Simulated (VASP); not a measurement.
Write the native input for VASP 6.6.1 that does the following.

```yaml
Task: single point
Functional: PBE
Dispersion: D4
Potentials_or_basis: VASP PAW PBE potentials, release 64 (Pb_d)
Cutoff: 500 eV
k_mesh: 11 × 11 × 11
Occupations: fermi-dirac, width 0.08 eV
Spin: no spin polarisation
Dipole_correction: no
Further_INCAR_settings: ALGO = Normal; EDIFF = 1e-06; NBANDS = 13
```

The structure of Pb lies in POSCAR:

```
Pb
1.0
    3.2832339051      0.0000000000      0.0000000000
    0.0000000000      3.2832339051      0.0000000000
    0.0000000000      0.0000000000      3.2832339051
Pb
1
Direct
    0.0000000000      0.0000000000      0.0000000000
```

This isn't the form of Pb at room conditions, which is fcc.

The input as run:

INCAR

```
SYSTEM = Pb
PREC = Accurate
ENCUT = 500
EDIFF = 1E-6
ISMEAR = -1
SIGMA = 0.08
LREAL = .False.
LASPH = .True.
NELM = 120
ALGO = Normal
ISIF = 2
LWAVE = .False.
LCHARG = .True.
GGA = PE
IVDW = 13
LELF = .True.
LVHAR = .True.
NBANDS = 13
GGA_COMPAT = .False.
```

KPOINTS

```
Automatic mesh
0
Gamma
  11 11 11
  0 0 0
```

Potentials or basis: VASP PAW PBE potentials, release 64 (Pb_d).

Run with:

```console
$ cat potpaw_PBE.64/Pb_d/POTCAR > POTCAR
$ mpirun -np 1 vasp_std > vasp.out
```

Results of the run:

```
Pressure                   : -2.6 GPa
Band gap on the k mesh     : zero (bands 7 and 8 overlap by 6.32 eV)
Dispersion energy per atom : -0.377 eV
```

Caveat: spin-orbit coupling is left out, which moves the levels of the heavy elements.

Wall time 9 s on 1 thread of Intel Xeon 8481C, on a shared host, peak memory 0.15 GiB.
